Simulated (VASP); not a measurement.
# TiAl14N16 (a cell with a defect) in VASP: further runs, part 3 of 3

VASP 6.6.1. Earlier steps stand in the parts before.

**5. Single point, LDA**

INCAR reads:

```
ALGO     = Normal         # electronic algorithm
EDIFF    = 1E-6           # SCF threshold, eV
ENCUT    = 520            # plane-wave cutoff, eV
GGA      = CA             # functional
GGA_COMPAT= False        
ISIF     = 2              # what is computed and relaxed
ISMEAR   = -1             # smearing method
LASPH    = True           # aspherical terms in the spheres
LCHARG   = False          # write CHGCAR
LREAL    = Auto         
LWAVE    = False          # write WAVECAR
NBANDS   = 88             # bands
NELECT   = 136.0        
NELM     = 120            # most SCF steps
PREC     = Accurate       # precision mode
SIGMA    = 0.01           # smearing width, eV
```

KPOINTS reads:

```
Automatic mesh
0
Gamma
  1 1 1
  0.25 0.25 0.25
```

POSCAR reads:

```
TiAl14N16
1.0
    6.2595139100      0.0000000600      0.0000000000
   -3.1297570100      5.4208980300      0.0000000000
    0.0000000000      0.0000000000     10.0348065900
Ti N Al
1 16 14
Direct
    0.3300821300      0.1685883200      0.2562980100
    0.3368345400      0.1611417300      0.4342789700
    0.1625228700      0.3366860600      0.1833619900
    0.3343950400      0.1645136600      0.9427611300
    0.1677866400      0.3310019100      0.7166765700
    0.3397914500      0.6835656400      0.4394482600
    0.1630812500      0.8238846200      0.1879698700
    0.3346567400      0.6746182000      0.9405478700
    0.1667872100      0.8325849800      0.6904893700
    0.8151978400      0.1589785700      0.4393597800
    0.6745146200      0.3351466100      0.1879565100
    0.8240467100      0.1639054500      0.9404682900
    0.6669126400      0.3326294900      0.6903267400
    0.8306866100      0.6677807300      0.4401508200
    0.6682234200      0.8304341800      0.1889117000
    0.8313040800      0.6673810700      0.9398692100
    0.6674161700      0.8314327800      0.6921457600
    0.3309077000      0.1683450500      0.7471467500
    0.1645788300      0.3342049100      0.9874488800
    0.3324938300      0.6641398200      0.2602903900
    0.1681295800      0.8275314500      0.4981859500
    0.3306918800      0.6610698100      0.7448905500
    0.1670608200      0.8326399400      0.9996266400
    0.8348734300      0.1662876400      0.2602541300
    0.6709744400      0.3304281000      0.4981337900
    0.8378163500      0.1682428200      0.7448759400
    0.6661199000      0.3316454600      0.9996243100
    0.8324692400      0.6660080300      0.2530615500
    0.6613125200      0.8375732000      0.4976114100
    0.8321507100      0.6671299900      0.7478523700
    0.6646100700      0.8340529200      1.0008725100
```

Potentials or basis: VASP PAW LDA potentials, release 64 (Ti_sv, N, Al).

Started as:

```
> cat potpaw_LDA.64/Ti_sv/POTCAR potpaw_LDA.64/N/POTCAR potpaw_LDA.64/Al/POTCAR > POTCAR
> mpirun -np 1 vasp_std > vasp.out
```

It took 13 min on 1 thread of AMD EPYC 7R13, shared host; peak memory 0.41 GiB.

Results (log left out):

```
Free energy   : -244.0871 eV
Largest force : 0.464 eV/Å
```

Forces on the atoms (eV/Å):
```
Ti   0.312 -0.198 -0.025
N    0.361 -0.178 -0.230
N   -0.116  0.047 -0.062
N    0.200 -0.122  0.022
N   -0.237  0.152  0.189
N    0.117  0.146 -0.147
N   -0.318  0.263  0.097
N    0.188 -0.128 -0.012
N   -0.177  0.071  0.071
N   -0.073 -0.173 -0.139
N   -0.372  0.172  0.102
N    0.206 -0.082  0.001
N   -0.180  0.092  0.093
N    0.140 -0.077 -0.025
N   -0.122  0.076 -0.007
N    0.164 -0.091 -0.029
N   -0.191  0.118 -0.118
Al   0.151 -0.082  0.016
Al  -0.102  0.057  0.104
Al   0.149 -0.144  0.018
Al  -0.092  0.089  0.013
Al   0.105 -0.090 -0.008
Al  -0.137  0.090 -0.022
Al   0.193 -0.058  0.011
Al  -0.127  0.031  0.005
Al   0.131 -0.053 -0.012
Al  -0.143  0.071 -0.023
Al   0.009 -0.008  0.057
Al  -0.088  0.044  0.026
Al   0.153 -0.092  0.004
Al  -0.104  0.058  0.029
```

Levels at points of the mesh, in eV from the Fermi level:
```
           k point  band 66  band 67  band 68  band 69  band 70  band 71
(0.25, 0.25, 0.25)    -1.36    -0.88    -0.58     1.40     1.72     2.01
```

Caveat: the k points lie up to 0.58 Å⁻¹ apart; the cell carries a net charge on a neutralising background, which shifts energy and pressure; the cell is charged against a uniform background, so pressure and absolute levels hang on convention.

**6. Single point, LDA**

INCAR reads:

```
SYSTEM = TiAl14N16
PREC = Accurate ; ENCUT = 520
EDIFF = 1E-6 ; ISMEAR = -1
SIGMA = 0.01 ; LREAL = Auto
LASPH = .TRUE. ; NELM = 120
ALGO = Normal ; ISIF = 2
LWAVE = .FALSE. ; LCHARG = .FALSE.
NBANDS = 88 ; NELECT = 136.0
GGA_COMPAT = .FALSE.
```

KPOINTS is that of step 5.

POSCAR reads:

```
TiAl14N16
1.0
    6.2595139100      0.0000000600      0.0000000000
   -3.1297570100      5.4208980300      0.0000000000
    0.0000000000      0.0000000000     10.0348065900
Ti N Al
1 16 14
Direct
    0.1722353800      0.3271856200      0.4748289800
    0.3361976100      0.1630575300      0.4589358900
    0.1601744700      0.3391501700      0.1945957700
    0.3299248400      0.1690693800      0.9326425000
    0.1654828800      0.3324784700      0.6817855800
    0.3388066400      0.6775765100      0.4352008300
    0.1578143000      0.8225314900      0.1858705800
    0.3307795700      0.6664847400      0.9362031400
    0.1656559900      0.8272820600      0.6859830900
    0.8214894900      0.1601008700      0.4353746000
    0.6769440300      0.3413355400      0.1858150600
    0.8325746200      0.1684136400      0.9363295600
    0.6714569200      0.3332708500      0.6861571500
    0.8307291900      0.6680012400      0.4382378300
    0.6655010700      0.8336299300      0.1865935300
    0.8301137900      0.6692740600      0.9347569000
    0.6666065200      0.8318099500      0.6853969600
    0.3325171900      0.1660297100      0.7435063300
    0.1682424900      0.3309039600      1.0115138000
    0.3252972700      0.6705488900      0.2381033600
    0.1634777900      0.8295245700      0.4934066600
    0.3308521900      0.6641722100      0.7486774300
    0.1666015000      0.8378386400      1.0059655700
    0.8287706600      0.1738826700      0.2382467300
    0.6695974200      0.3354687700      0.4936869600
    0.8343159300      0.1676847800      0.7487858500
    0.6612239300      0.3325209100      1.0059523800
    0.8350125100      0.6640542300      0.2402296200
    0.6662997000      0.8327581300      0.4950527500
    0.8332170500      0.6657708400      0.7484963700
    0.6653723200      0.8338708300      0.9985792800
```

Potentials or basis: VASP PAW LDA potentials, release 64 (Ti_sv, N, Al).

Started as:

```
> cat potpaw_LDA.64/Ti_sv/POTCAR potpaw_LDA.64/N/POTCAR potpaw_LDA.64/Al/POTCAR > POTCAR
> mpirun -np 1 vasp_std > vasp.out
```

Wall time 12 min (1 thread of AMD EPYC 7R13, shared host); peak memory 0.41 GiB.

The run converged. Its results:

| Quantity | Value |
| --- | --- |
| Free energy | -243.6841 eV |
| Largest force | 0.447 eV/Å |

Forces in eV/Å, atoms in the order of the input:
```
Ti  -0.323  0.163 -0.055
N    0.117 -0.073  0.356
N   -0.389  0.219 -0.033
N    0.176 -0.098  0.008
N   -0.151  0.121 -0.044
N    0.182 -0.310  0.028
N   -0.126 -0.150 -0.096
N    0.159 -0.066  0.010
N   -0.170  0.110 -0.035
N    0.370  0.022  0.012
N    0.053  0.188 -0.094
N    0.142 -0.112 -0.010
N   -0.175  0.078 -0.037
N    0.198 -0.102 -0.086
N   -0.137  0.084 -0.137
N    0.141 -0.094  0.011
N   -0.149  0.097  0.025
Al   0.111 -0.058 -0.026
Al  -0.054  0.028  0.020
Al   0.152 -0.128  0.043
Al  -0.083  0.266 -0.002
Al   0.093 -0.066 -0.012
Al  -0.113  0.060 -0.009
Al   0.187 -0.073  0.032
Al  -0.271 -0.062 -0.015
Al   0.092 -0.049 -0.013
Al  -0.106  0.071 -0.008
Al   0.072 -0.047  0.065
Al  -0.022  0.001  0.059
Al   0.108 -0.067  0.009
Al  -0.083  0.042  0.031
```

Levels at points of the mesh, in eV from the Fermi level:
```
           k point  band 66  band 67  band 68  band 69  band 70  band 71
(0.25, 0.25, 0.25)    -1.81    -0.87    -0.33     0.84     1.59     1.87
```

Caveat: the k points lie up to 0.58 Å⁻¹ apart; the cell carries a net charge on a neutralising background, which shifts energy and pressure; the cell is charged against a uniform background, so pressure and absolute levels hang on convention.
